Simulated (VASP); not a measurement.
# RuS2 (Pn-3m) in VASP: notebook, part 2 of 2

VASP 6.6.1. The steps go on from the part before.

## 3. Single point, PBE, collinear spin, ferromagnetic start

This run uses another cell than the first one, of 15.83 Å³/atom.

Input file INCAR:

```
SYSTEM = RuS2
  ALGO = Normal
  EDIFF = 1E-6
  ENCUT = 520
  GGA = PE
  ISIF = 2
  ISMEAR = 0
  ISPIN = 2
  LASPH = .True.
  LCHARG = .True.
  LELF = .True.
  LMAXMIX = 4
  LORBIT = 11
  LREAL = .False.
  LVHAR = .True.
  LWAVE = .False.
  MAGMOM = 1 1 0 0 0 0
  NBANDS = 39
  NELM = 150
  PREC = Accurate
  SIGMA = 0.1
```

Input file KPOINTS:

```
k-points
0
Gamma
  4 4 4
  0 0 0
```

Input file POSCAR:

```
RuS2
1.0
    4.5622689412      0.0000000000      0.0000000000
    0.0000000000      4.5622689412      0.0000000000
    0.0000000000      0.0000000000      4.5622689412
Ru S
2 4
Direct
    0.0000000000      0.0000000000      0.0000000000
    0.5000000000      0.5000000000      0.5000000000
    0.2500000000      0.2500000000      0.2500000000
    0.2500000000      0.7500000000      0.7500000000
    0.7500000000      0.7500000000      0.2500000000
    0.7500000000      0.2500000000      0.7500000000
```

Potentials or basis: VASP PAW PBE potentials, release 64 (Ru_pv, S).

Launch:

```sh
cat potpaw_PBE.64/Ru_pv/POTCAR potpaw_PBE.64/S/POTCAR > POTCAR
mpirun -np 1 vasp_std > vasp.out
```

OUTCAR:

```text
SYSTEM = RuS2
   EDIFF = 1E-6
   ENCUT = 520
   GGA = PE
   ISIF = 2
   ISMEAR = 0
   ISPIN = 2
   LASPH = .True.
   LORBIT = 11
   LREAL = .False.
   NELM = 150
   PREC = Accurate

 ion  position               nearest neighbor table
   1  0.000  0.000  0.000-   3 1.98   4 1.98   5 1.98   6 1.98
   2  0.500  0.500  0.500-   3 1.98   4 1.98   5 1.98   6 1.98
   3  0.250  0.250  0.250-   1 1.98   2 1.98
   4  0.250  0.750  0.750-   1 1.98   2 1.98
   5  0.750  0.750  0.250-   1 1.98   2 1.98
   6  0.750  0.250  0.750-   1 1.98   2 1.98

  LATTYP: Found a simple cubic cell.
 ALAT       =     4.5622689412

  Lattice vectors:

 A1 = (   4.5622689412,   0.0000000000,   0.0000000000)
 A2 = (   0.0000000000,   4.5622689412,   0.0000000000)
 A3 = (   0.0000000000,   0.0000000000,   4.5622689412)

Analysis of symmetry for initial positions (statically):
=====================================================================
 Subroutine PRICEL returns:
 Original cell was already a primitive cell.

 Routine SETGRP: Setting up the symmetry group for a
 simple cubic supercell.

 Subroutine GETGRP returns: Found 48 space group operations
 (whereof 24 operations were pure point group operations)
 out of a pool of 48 trial point group operations.

The static configuration has the point symmetry T_d .
 The point group associated with its full space group is O_h .

Analysis of symmetry for dynamics (positions and initial velocities):
=====================================================================
 Subroutine PRICEL returns:
 Original cell was already a primitive cell.

 Routine SETGRP: Setting up the symmetry group for a
 simple cubic supercell.

 Subroutine GETGRP returns: Found 48 space group operations
 (whereof 24 operations were pure point group operations)
 out of a pool of 48 trial point group operations.

The dynamic configuration has the point symmetry T_d .
 The point group associated with its full space group is O_h .

Analysis of structural, dynamic, and magnetic symmetry:
[... 168 lines left out ...]
      2     -35.6154      1.00000
      3     -35.6154      1.00000
      4     -35.5897      1.00000
      5     -35.5897      1.00000
      6     -35.5897      1.00000
[... 399 lines left out ...]
     37      17.4723      0.00000
     38      17.4723      0.00000
 Fermi energy:         8.6955035124

 spin component 2

 k-point     1 :       0.0000    0.0000    0.0000
  band No.  band energies     occupation
      1     -35.6154      1.00000
      2     -35.6154      1.00000
      3     -35.6154      1.00000
      4     -35.5898      1.00000
      5     -35.5898      1.00000
      6     -35.5898      1.00000
[... 399 lines left out ...]
     37      17.4722      0.00000
     38      17.4722      0.00000
 [bands above 38 left out]

------------------------ aborting loop because EDIFF is reached ----------------------------------------

  FORCE on cell =-STRESS in cart. coord.  units (eV):
  Direction    XX          YY          ZZ          XY          YZ          ZX
  --------------------------------------------------------------------------------------
  -------------------------------------------------------------------------------------
  Total       34.9153540     34.9153540     34.9153540      0.0000000      0.0000000      0.0000000
  in kB      589.0937076    589.0937076    589.0937076      0.0000000      0.0000000      0.0000000
  external PRESSURE =     589.0937076 kB  Pullay stress =       0.0000000 kB

 VOLUME and BASIS-vectors are now :
 -----------------------------------------------------------------------------
  energy-cutoff  :      520.00
  volume of cell :       94.96
      direct lattice vectors                 reciprocal lattice vectors
     4.562268941  0.000000000  0.000000000     0.219189183  0.000000000  0.000000000
     0.000000000  4.562268941  0.000000000     0.000000000  0.219189183  0.000000000
     0.000000000  0.000000000  4.562268941     0.000000000  0.000000000  0.219189183

 POSITION                                       TOTAL-FORCE (eV/Angst)
 -----------------------------------------------------------------------------------
      0.00000      0.00000      0.00000         0.000000      0.000000      0.000000
      2.28113      2.28113      2.28113        -0.000000     -0.000000     -0.000000
      1.14057      1.14057      1.14057         0.000000     -0.000000     -0.000000
      1.14057      3.42170      3.42170        -0.000000      0.000000      0.000000
      3.42170      3.42170      1.14057         0.000000     -0.000000     -0.000000
      3.42170      1.14057      3.42170         0.000000      0.000000     -0.000000
 -----------------------------------------------------------------------------------
    total drift:                                0.000000      0.000000      0.000000

  FREE ENERGIE OF THE ION-ELECTRON SYSTEM (eV)
  ---------------------------------------------------
  free  energy   TOTEN  =       -29.4217491171 eV

  energy  without entropy=      -29.3928453735  energy(sigma->0) =      -29.40729725

 total charge

# of ion       s       p       d       tot
------------------------------------------
    1        0.514   6.566   6.521  13.600
    2        0.514   6.566   6.521  13.600
    3        1.367   2.444   0.000   3.810
    4        1.367   2.444   0.000   3.810
    5        1.367   2.444   0.000   3.810
    6        1.367   2.444   0.000   3.810
--------------------------------------------------
tot          6.494  22.905  13.041  42.441

 magnetization (x)

# of ion       s       p       d       tot
------------------------------------------
    1        0.000   0.000  -0.000   0.000
    2        0.000   0.000  -0.000   0.000
    3       -0.000  -0.000   0.000  -0.000
    4       -0.000  -0.000   0.000  -0.000
    5       -0.000  -0.000   0.000  -0.000
    6       -0.000  -0.000   0.000  -0.000
--------------------------------------------------
tot          0.000  -0.000  -0.000  -0.000
```

stdout:

```text
POSCAR found type information on POSCAR RuS
 POSCAR found :  2 types and       6 ions
 scaLAPACK will be used
 LDA part: xc-table for (Slater+PW92), standard interpolation
 POSCAR, INCAR and KPOINTS ok, starting setup
 FFT: planning ... GRIDC
 FFT: planning ... GRID_SOFT
 FFT: planning ... GRID
 WAVECAR not read
 entering main loop
```

Wall time 64 s (1 thread of Intel Xeon Platinum 8259CL at 2.50GHz (Skylake/Cascade Lake), shared host); peak memory 0.26 GiB.

Results:

```
Free energy                                           : -29.4217 eV
Pressure                                              : 58.9 GPa
Band gap on the k mesh                                : zero (filled and empty bands overlap)
Net moment                                            : 0.00 μB per cell
Valence electrons inside the program's atomic spheres : Ru 13.60; S 3.81
```

Caveat: the cell stands under pressure.

## 4. Relaxation of cell and atoms, PBE

Input file INCAR:

```
PREC = Accurate ; ENCUT = 600
EDIFF = 1E-7 ; ISMEAR = 0
SIGMA = 0.1 ; LREAL = F
LASPH = T ; NELM = 100
ALGO = Normal ; ISIF = 3
LWAVE = F ; LCHARG = F
GGA = PE ; IBRION = 2
NSW = 100 ; EDIFFG = -0.01
```

Input file KPOINTS:

```
Automatic mesh
0
Gamma
  8 8 8
```

POSCAR, as its differences from that of step 3:

```diff
@@ -2,5 +2,5 @@
 1.0
-    4.5622689412      0.0000000000      0.0000000000
-    0.0000000000      4.5622689412      0.0000000000
-    0.0000000000      0.0000000000      4.5622689412
+    5.0444548603      0.0000000000      0.0000000000
+    0.0000000000      5.0444548603      0.0000000000
+    0.0000000000      0.0000000000      5.0444548603
 Ru S
```

Launch:

```sh
cat potpaw_PBE.64/Ru_pv/POTCAR potpaw_PBE.64/S/POTCAR > POTCAR
mpirun -np 1 vasp_std > vasp.out
```

It took 4 min on 1 thread of Intel Xeon Platinum 8259CL at 2.50GHz (Skylake/Cascade Lake), shared host; peak memory 0.34 GiB.

The run converged. Its results:

```yaml
Free_energy: -34.1185 eV
Relaxed_volume: 21.37 Å³/atom
Relaxed_cell: a = 5.042 Å, b = 5.042 Å, c = 5.042 Å, α = 90.00°, β = 90.00°, γ = 90.00°
Space_group_after_relaxing_to_0.1_Å: Pn-3m (No. 224)
Energy_gained_by_relaxing: 0.0 meV/atom
Ionic_steps: 3
Pressure_after_relaxing: 0.0 GPa
Band_gap_on_the_k_mesh: zero (bands 26 and 27 overlap by 1.98 eV)
```

Final structure:
```
Ru S
1.0
     5.04218    0.00000    0.00000
     0.00000    5.04218    0.00000
     0.00000    0.00000    5.04218
Ru S
2 4
Cartesian
  0.0000 0.0000 0.0000
  2.5211 2.5211 2.5211
  1.2605 1.2605 1.2605
  1.2605 3.7816 3.7816
  3.7816 3.7816 1.2605
  3.7816 1.2605 3.7816
```

Levels at points of the mesh, in eV from the Fermi level:
| k point | band 23 | band 24 | band 25 | band 26 | band 27 | band 28 | band 29 | band 30 |
| --- | --- | --- | --- | --- | --- | --- | --- | --- |
| (0.00, 0.00, 0.00) | -1.76 | -1.76 | -1.68 | -1.68 | -1.68 | 0.71 | 0.71 | 3.47 |
| (0.50, 0.00, 0.00) | -1.51 | -1.51 | -0.04 | -0.04 | 0.21 | 0.21 | 1.30 | 1.30 |
| (0.50, 0.50, 0.00) | -1.48 | -1.48 | 0.02 | 0.02 | 0.80 | 0.80 | 1.13 | 1.13 |
| (0.50, 0.50, 0.50) | -1.58 | -1.58 | -0.87 | -0.87 | -0.87 | 2.07 | 2.07 | 3.18 |

## 5. Overview

| task | spin | cell | k mesh | cutoff (eV) | gap on the mesh (eV) | pressure (GPa) |
| --- | --- | --- | --- | --- | --- | --- |
| single point | off | a = 5.044 Å, 6 atoms | 8 × 8 × 8 | 520 | none | -0.2 |
| single point | collinear, ferromagnetic start | a = 4.562 Å, 6 atoms | 4 × 4 × 4 | 520 | none | 58.9 |
| relaxation of cell and atoms | off | relaxed from a = 5.044 Å, 6 atoms | 8 × 8 × 8 | 600 | none | 0.0 |

Alike in all rows: level PBE; potentials or basis VASP PAW PBE potentials, release 64 (Ru_pv, S); smearing gaussian 0.1 eV.

Caveats: the cell stands under pressure (at least some runs).

Absolute energies hang on the potentials; compare differences alone.
